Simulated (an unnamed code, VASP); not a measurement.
# Two plane-wave programs on CaOsC2

```
Ca Os C
1.0
     3.41546    0.00000    0.00000
    -1.70773    2.95788    0.00000
     0.00000    0.00000   12.40393
Ca Os C
2 2 4
Cartesian
  0.0000 1.9719 4.9285
  1.7077 0.9860 11.1304
  0.0000 0.0000 1.9074
  0.0000 0.0000 8.1094
  0.0000 0.0000 0.1063
  0.0000 1.9719 2.3855
  0.0000 0.0000 6.3083
  1.7077 0.9860 8.5874
```

Alike in both runs: functional PBE; k mesh 12 × 12 × 4; occupations gaussian, width 0.1 eV; no spin polarisation.

The unnamed code relaxed the structure, and its values are those at the end. VASP's run is a single point on that final structure, the one shown.

|  | VASP | unnamed code |
| --- | --- | --- |
| version | VASP 6.6.1 | unnamed code |
| potentials or method | VASP PAW PBE potentials, release 64 (Ca_sv, Os, C) | scalar-relativistic, plane waves, PAW |
| plane-wave cutoff (eV) | 520 | 420 |
| valence electrons in the cell | 52 | 68 |

|  | VASP | unnamed code | unnamed code less VASP |
| --- | --- | --- | --- |
| gap on the k mesh at the Fermi level (eV) | none | none | - |
| pressure (GPa) | 1.2 | 0.0 | -1.20 |
| rms of the force components (eV/Å) | 0.127 | 0.001 | -0.1257 |

A gap of «none» marks a metal or a gap that the smearing closes. One of these differences is far larger than is usual between the two programs; its cause wasn't traced. VASP's potentials hold 52 valence electrons a cell and the unnamed code's 68, so a difference there can come from the potentials and not from the codes.

Neither program's run includes spin-orbit coupling.

How long it took:

- unnamed code: 266 s of wall time on 1 thread of an Intel Xeon at 2.5 GHz (Skylake/Cascade Lake), started by `dft run input.yaml --threads 1 --pin off --max-ram 2560MiB --backend cpu --events-out ev --progress --plain --runs-dir out`.

Each run was timed once on a shared host, so it is rough. The unnamed code's time covers its whole relaxation, of 5 steps. The unnamed code was a development build.
